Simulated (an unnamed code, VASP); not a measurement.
Two plane-wave programs on LiH3

```
Li H
1.0
     4.15660    0.00000    0.00000
    -2.07830    3.59972    0.00000
     0.00000    0.00000    5.38887
Li H
1 3
Cartesian
  0.0000 0.0000 2.6944
  0.0000 0.0000 4.3844
  0.0000 0.0000 1.0044
  0.0000 0.0000 0.0000
```

Alike in both runs: task relaxation of cell and atoms; functional PBE; k mesh 6 × 6 × 6; occupations gaussian, width 0.02 eV; no spin polarisation.

|  | VASP | unnamed code |
| --- | --- | --- |
| version | VASP 6.6.1 | unnamed code |
| potentials or method | VASP PAW PBE potentials, release 64 (Li_sv, H), cutoff 600 eV | scalar-relativistic, plane waves, PAW |
| valence electrons in the cell | 6 | 6 |

VASP gave:

- gap on the k mesh at the Fermi level, each at its own relaxed structure (eV): 2.76
- relaxed volume (Å³/atom): 25.02
- relaxed cell length with the largest relative difference (Å): 4.621

**Question.** Which values does the unnamed code return?

**Answer.** gap on the k mesh at the Fermi level, each at its own relaxed structure (eV): 3.07; relaxed volume (Å³/atom): 35.72; relaxed cell length with the largest relative difference (Å): 5.512.

One of these differences is far larger than is usual between the two programs; its cause wasn't traced. The unnamed code's warnings: xc potential rough in thin density.

Noted on VASP's run: the cutoff is short for stress, so the pressure is rough; the volume moved by over 15 %.

Run times:

|  | VASP | unnamed code |
| --- | --- | --- |
| wall time | not given | 13 s |
| run on | 1 core | 1 thread |
| processor | Intel Xeon 6975P-C (Granite Rapids) | Intel Xeon 6975P-C (Granite Rapids) |
| launch command | `mpirun -np 1 vasp_std > vasp.out` | `dft run input.yaml --threads 1 --pin off --max-ram 2560MiB --backend cpu --events-out ev --progress --plain --runs-dir out` |

Each time is that of a single run on a host shared with other jobs, which can slow it. The unnamed code's time covers its whole relaxation, of 13 steps. The unnamed code was a development build.
